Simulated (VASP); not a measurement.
# C (P1) in VASP: single point with r2SCAN

Aim: the single point of C with r2SCAN.

Program: VASP 6.6.1. These are calculated values, not measurements. Logs are shortened: lines on timing, memory, paths and dates and some standing lists are left out, and cuts for length are marked.

## 1. The cell of the first run

The typed cell holds 8 atoms: a = 3.273 Å, b = 3.790 Å, c = 3.577 Å, α = 91.68°, β = 95.70°, γ = 89.39°.

## 2. Single point, r2SCAN (atoms moved at random and the cell strained at random)

POSCAR

```
C
1.0
    3.2687907455     -0.0174566242      0.1698754210
    0.0174566242     -3.7900542886      0.0534683972
   -0.1698754210      0.0534683972     -3.5721503001
C
8
Direct
    0.5092357275     -0.0028733122     -0.0004373514
   -0.0123306929      0.4978099604      0.0144049862
    0.0162869936      0.0154932811      0.4905964776
    0.4912046851      0.4912321943      0.5046975872
    0.7456885213      0.7496309040      0.7504547397
    0.2345555055      0.2427643376      0.7633616872
    0.2599144748      0.7611429798      0.2466479956
    0.7554447851      0.2447996550      0.2302738779
```

INCAR.step1

```
SYSTEM = C
PREC = Accurate
ENCUT = 660
ISMEAR = 0
SIGMA = 0.05
LREAL = .FALSE.
LASPH = .TRUE.
NELM = 120
NBANDS = 26
GGA = PE
ALGO = Normal
EDIFF = 1E-5
LWAVE = .TRUE.
LCHARG = .FALSE.
GGA_COMPAT = .FALSE.
```

INCAR.step2

```
SYSTEM = C
PREC = Accurate
ENCUT = 660
EDIFF = 1E-6
ISMEAR = 0
SIGMA = 0.05
LREAL = .FALSE.
LASPH = .TRUE.
NELM = 120
ALGO = Normal
ISIF = 2
LWAVE = .FALSE.
LCHARG = .FALSE.
METAGGA = R2SCAN
LMIXTAU = .TRUE.
NBANDS = 26
ISTART = 1
GGA_COMPAT = .FALSE.
```

KPOINTS

```
Automatic mesh
0
G
  6 6 6
  0 0 0
```

Potentials or basis: VASP PAW PBE potentials, release 64 (C).

The run is started by

```
$ cat potpaw_PBE.64/C/POTCAR > POTCAR
$ cp INCAR.step1 INCAR
$ mpirun -np 1 vasp_std > vasp.out
$ cp INCAR.step2 INCAR
$ mpirun -np 1 vasp_std > vasp.out
```

OUTCAR:

```text
SYSTEM = C
   PREC = Accurate
   ENCUT = 660
   EDIFF = 1E-6
   ISMEAR = 0
   LREAL = .FALSE.
   LASPH = .TRUE.
   NELM = 120
   ISIF = 2
   METAGGA = R2SCAN
   ISTART = 1

 ion  position               nearest neighbor table
   1  0.509  0.997  1.000-   8 1.43   6 1.51   5 1.53   7 1.57
   2  0.988  0.498  0.014-   8 1.51   7 1.52   5 1.52   6 1.57
   3  0.016  0.015  0.491-   6 1.42   8 1.49   7 1.55   5 1.70
   4  0.491  0.491  0.505-   5 1.50   7 1.54   6 1.63   8 1.64
   5  0.746  0.750  0.750-   4 1.50   2 1.52   1 1.53   3 1.70
   6  0.235  0.243  0.763-   3 1.42   1 1.51   2 1.57   4 1.63
   7  0.260  0.761  0.247-   2 1.52   4 1.54   3 1.55   1 1.57
   8  0.755  0.245  0.230-   1 1.43   3 1.49   2 1.51   4 1.64

  LATTYP: Found a triclinic cell.
 ALAT       =     4.9816881979
 B/A-ratio  =     0.7608809446
 C/A-ratio  =     1.4334856520
 COS(alpha) =     0.0048764396
 COS(beta)  =     0.5733575686
 COS(gamma) =     0.7538742752

  Lattice vectors:

 A1 = (  -3.2513341213,  -3.7725976644,  -0.1164070238)
 A2 = (   0.0174566242,  -3.7900542886,   0.0534683972)
 A3 = (  -6.3677060700,  -0.0185551488,   3.2323994581)

Analysis of symmetry for initial positions (statically):
=====================================================================
 Subroutine PRICEL returns:
 Original cell was already a primitive cell.

 Routine SETGRP: Setting up the symmetry group for a
 triclinic supercell.

 Subroutine GETGRP returns: Found  1 space group operations
 (whereof  1 operations were pure point group operations)
 out of a pool of  2 trial point group operations.

The static configuration has the point symmetry C_1 .

Analysis of symmetry for dynamics (positions and initial velocities):
=====================================================================
 Subroutine PRICEL returns:
 Original cell was already a primitive cell.

 Routine SETGRP: Setting up the symmetry group for a
 triclinic supercell.

 Subroutine GETGRP returns: Found  1 space group operations
 (whereof  1 operations were pure point group operations)
 out of a pool of  2 trial point group operations.

The dynamic configuration has the point symmetry C_1 .

 Subroutine INISYM returns: Found  1 space group operations
 (whereof  1 operations are pure point group operations),
 and found     1 'primitive' translations

----------------------------------------------------------------------------------------

                                     Primitive cell

  volume of cell :      44.1355

  direct lattice vectors                    reciprocal lattice vectors
     3.268790746 -0.017456624  0.169875421     0.306686984  0.001207072 -0.014566588
     0.017456624 -3.790054289  0.053468397    -0.001207072 -0.263908941 -0.003892819
    -0.169875421  0.053468397 -3.572150300     0.014566588 -0.003892819 -0.280694418

  length of vectors
     3.273248437  3.790471622  3.576586962     0.307035094  0.263940410  0.281099085

  position of ions in fractional coordinates (direct lattice)
     0.509235727  0.997126688  0.999562649
     0.987669307  0.497809960  0.014404986
     0.016286994  0.015493281  0.490596478
     0.491204685  0.491232194  0.504697587
     0.745688521  0.749630904  0.750454740
     0.234555505  0.242764338  0.763361687
     0.259914475  0.761142980  0.246647996
     0.755444785  0.244799655  0.230273878

  ion indices of the primitive-cell ions
   primitive index   ion index
                 1           1
                 2           2
                 3           3
                 4           4
                 5           5
                 6           6
                 7           7
                 8           8

----------------------------------------------------------------------------------------

 KPOINTS: Automatic mesh

Automatic generation of k-mesh.
 Grid dimensions read from file:
 generate k-points for:    6    6    6

 Generating k-lattice:

  Cartesian coordinates                     Fractional coordinates (reciprocal lattice)
     0.051114497  0.000201179 -0.002427765     0.166666667  0.000000000  0.000000000
    -0.000201179 -0.043984824 -0.000648803     0.000000000  0.166666667  0.000000000
     0.002427765 -0.000648803 -0.046782403    -0.000000000 -0.000000000  0.166666667

  Length of vectors
     0.051172516  0.043990068  0.046849847

  Shift w.r.t. Gamma in fractional coordinates (k-lattice)
     0.000000000  0.000000000  0.000000000

 Subroutine IBZKPT returns following result:
 ===========================================

 Found    112 irreducible k-points:

 Following reciprocal coordinates:
            Coordinates               Weight
  0.000000  0.000000  0.000000      1.000000
  0.166667 -0.000000  0.000000      2.000000
  0.333333  0.000000  0.000000      2.000000
  0.500000  0.000000  0.000000      1.000000
 -0.000000  0.166667  0.000000      2.000000
  0.166667  0.166667  0.000000      2.000000
[... 16 lines left out ...]
  0.333333 -0.000000  0.166667      2.000000
  0.500000  0.000000  0.166667      2.000000
 [... further k-points ...]
   k-points           NKPTS =    112   k-points in BZ     NKDIM =    112   number of bands    NBANDS=     26
   number of dos      NEDOS =    301   number of ions     NIONS =      8
   total plane-waves  NPLWV =  26880
   dimension x,y,z NGX =    28 NGY =   32 NGZ =   30
   dimension x,y,z NGXF=    56 NGYF=   64 NGZF=   60
   ions per type =               8
   NGX,Y,Z   is equivalent  to a cutoff of  14.22, 14.03, 13.94 a.u.
   NGXF,Y,Z  is equivalent  to a cutoff of  28.44, 28.07, 27.89 a.u.
 SYSTEM =  C
   PREC   = accura    normal or accurate (medium, high low for compatibility)
   ISTART =      1    job   : 0-new  1-cont  2-samecut
   ICHARG =      0    charge: 1-file 2-atom 10-const
   ISPIN  =      1    spin polarized calculation?
   LNONCOLLINEAR =      F non collinear calculations
   LSORBIT =      F    spin-orbit coupling
   LASPH  =      T    aspherical Exc in radial PAW
   ENCUT  =  660.0 eV  48.51 Ry    6.96 a.u.   6.86  7.94  7.49*2*pi/ulx,y,z
   NELM   =    120;   NELMIN=  2; NELMDL=  0     # of ELM steps
   EDIFF  = 0.1E-05   stopping-criterion for ELM
   LREAL  =      F    real-space projection
[... 7 lines left out ...]
   TEBEG  =    0.0;   TEEND  =   0.0 temperature during run
   PSTRESS=    0.0 pullay stress
   NELECT =      32.0000    total number of electrons
   NUPDOWN=      -1.0000    fix difference up-down
   EMIN   =  10.00;   EMAX   =-10.00  energy-range for DOS
   EFERMI =   0.00;   METHOD = LEGACY
   ISMEAR =     0;   SIGMA  =   0.05  broadening in eV -4-tet -1-fermi 0-gaus
   EFERMI_NEDOS =   21; number of points for ismear=-14 and -15
   IALGO  =     38    algorithm
   IMIX   =      4    mixing-type and parameters
     AMIX     =   0.40;   BMIX     =  1.00
     AMIX_MAG =   1.60;   BMIX_MAG =  1.00
  volume/ion in A,a.u.               =       5.52        37.23
  Fermi-wavevector in a.u.,A,eV,Ry     =   1.470716  2.779250 29.429474  2.163005
  Thomas-Fermi vector in A             =   2.585939
   LORBIT       =      0    0 simple, 1 ext, 2 COOP (PROOUT), +10 PAW based schemes
   METAGGA = R2SCAN    functional components
   LHFCALC =     F    Hartree Fock is set to
   AEXX    =    0.0000 exact exchange contribution
   IVDW    =     0    specifies the selected vdW correction
   LEPSILON=     F    determine dielectric tensor
   LRPA    =     F    only Hartree local field effects (RPA)
 non-spin polarized calculation
 Gauss-broadening in eV      SIGMA  =   0.05
  energy-cutoff  :      660.00
  volume of cell :       44.14
 maximum number of plane-waves:      1717
   NGX = 13   NGY = 15   NGZ = 15

 number of electron      31.9999999 magnetization

 Free energy of the ion-electron system (eV)
  ---------------------------------------------------
  ext. energy  EPLUGINS =         0.00000000
  ---------------------------------------------------
  free energy    TOTEN  =       -75.43683401 eV

  energy without entropy =      -75.43683401  energy(sigma->0) =      -75.43683401

 E-fermi :  11.7411     XC(G=0): -14.4227

 val. band max:       11.4588583455   @ k =   0.0000   0.0000   0.0000
 cond. band min:      12.5348960929   @ k =   0.1667  -0.0000   0.0000
 fundamental gap:      1.0760377474
 Fermi energy:        11.7410580299

 k-point     1 :       0.0000    0.0000    0.0000
  band No.  band energies     occupation
      1     -13.0229      2.00000
      2      -5.3076      2.00000
      3      -4.4106      2.00000
      4      -4.0165      2.00000
      5      -3.7741      2.00000
      6      -2.4196      2.00000
[... 18 lines left out ...]
     25      19.5261      0.00000
     26      24.8408      0.00000

 k-point     2 :       0.1667   -0.0000    0.0000
  band No.  band energies     occupation
      1     -12.7031      2.00000
      2      -5.5143      2.00000
      3      -5.1008      2.00000
      4      -4.1224      2.00000
      5      -3.8771      2.00000
      6      -3.1729      2.00000
[... 18 lines left out ...]
     25      20.8495      0.00000
     26      24.8289      0.00000

 k-point     3 :       0.3333    0.0000    0.0000
  band No.  band energies     occupation
      1     -11.7501      2.00000
      2      -8.0562      2.00000
      3      -4.5960      2.00000
      4      -4.0107      2.00000
      5      -3.2709      2.00000
      6      -2.3183      2.00000
[... 18 lines left out ...]
     25      23.4965      0.00000
     26      23.7789      0.00000

 k-point     4 :       0.5000    0.0000    0.0000
  band No.  band energies     occupation
      1     -10.2258      2.00000
      2     -10.1431      2.00000
      3      -4.1474      2.00000
      4      -4.0809      2.00000
      5      -2.3954      2.00000
      6      -2.2458      2.00000
[... 18 lines left out ...]
     25      22.6802      0.00000
     26      23.3604      0.00000
[... 496 lines left out ...]
      1     -12.3738      2.00000
      2      -6.6535      2.00000
      3      -5.5082      2.00000
      4      -4.7222      2.00000
      5      -3.8247      2.00000
      6      -0.3755      2.00000
[... 18 lines left out ...]
     25      23.3610      0.00000
     26      24.4551      0.00000

 k-point    23 :       0.3333   -0.0000    0.1667
  band No.  band energies     occupation
      1     -11.3591      2.00000
      2      -8.1132      2.00000
      3      -6.1268      2.00000
      4      -3.9365      2.00000
      5      -3.2875      2.00000
      6      -0.4893      2.00000
[... 18 lines left out ...]
     25      23.5067      0.00000
     26      24.3816      0.00000

 k-point    24 :       0.5000    0.0000    0.1667
  band No.  band energies     occupation
      1     -10.1344      2.00000
      2      -9.7280      2.00000
      3      -5.5320      2.00000
      4      -3.5175      2.00000
      5      -2.8711      2.00000
      6      -1.7466      2.00000
[... 18 lines left out ...]
     25      22.8337      0.00000
     26      23.2994      0.00000

 [... further k-points ...]
[... 5 lines left out ...]
  --------------------------------------------------------------------------------------
  -------------------------------------------------------------------------------------
  Total       24.8128975    -15.4882782      6.4372250      0.4792066      4.4257008    -18.4900571
  in kB      900.7410824   -562.2450362    233.6798044     17.3958350    160.6588095   -671.2135927
  external PRESSURE =     190.7252835 kB  Pullay stress =       0.0000000 kB

 VOLUME and BASIS-vectors are now :
 -----------------------------------------------------------------------------
  energy-cutoff  :      660.00
  volume of cell :       44.14
      direct lattice vectors                 reciprocal lattice vectors
     3.268790746 -0.017456624  0.169875421     0.306686984  0.001207072 -0.014566588
     0.017456624 -3.790054289  0.053468397    -0.001207072 -0.263908941 -0.003892819
    -0.169875421  0.053468397 -3.572150300     0.014566588 -0.003892819 -0.280694418

 POSITION                                       TOTAL-FORCE (eV/Angst)
 -----------------------------------------------------------------------------------
      1.51219     -3.73461     -3.43077        -1.724251      0.833563      1.308431
      3.23473     -1.90320      0.14294         1.467627     -1.365642      2.514480
     -0.02983     -0.03277     -1.74889        -2.297775      2.683673     -0.207156
      1.52848     -1.84339     -1.69315         0.914957     -1.543853      0.583116
      2.32310     -2.81403     -2.51398         0.494567      0.998218      0.479760
      0.64127     -0.88337     -2.67402         2.287952     -2.006014      0.983647
      0.82099     -2.87612     -0.79621        -0.744212      2.022965     -1.504119
      2.43455     -0.92868     -0.68115        -0.398866     -1.622910     -4.158159
 -----------------------------------------------------------------------------------
    total drift:                               -0.000014      0.000085      0.000149

  FREE ENERGIE OF THE ION-ELECTRON SYSTEM (eV)
  ---------------------------------------------------
  free  energy   TOTEN  =       -75.4368340124 eV

  energy  without entropy=      -75.4368340124  energy(sigma->0) =      -75.43683401
```

Run time: 6.3 min. Hardware: 1 thread of Oxide Virtual Turin-like, shared host; peak memory 0.21 GiB.

Results:

| Quantity | Value |
| --- | --- |
| Free energy | -75.4368 eV |
| Pressure | 19.1 GPa |
| Largest force | 4.481 eV/Å |
| Band gap on the k mesh | 1.08 eV |

Forces on the atoms (eV/Å):
```
C   -1.724  0.834  1.308
C    1.468 -1.366  2.514
C   -2.298  2.684 -0.207
C    0.915 -1.544  0.583
C    0.495  0.998  0.480
C    2.288 -2.006  0.984
C   -0.744  2.023 -1.504
C   -0.399 -1.623 -4.158
```

Caveat: the cell differs from its parent crystal (atoms moved at random and the cell strained at random); the stress differs along the axes, from -56 to 90 GPa; the PAW data sets were made with another functional, which shifts forces and pressure a little. A k mesh can miss the band edges.
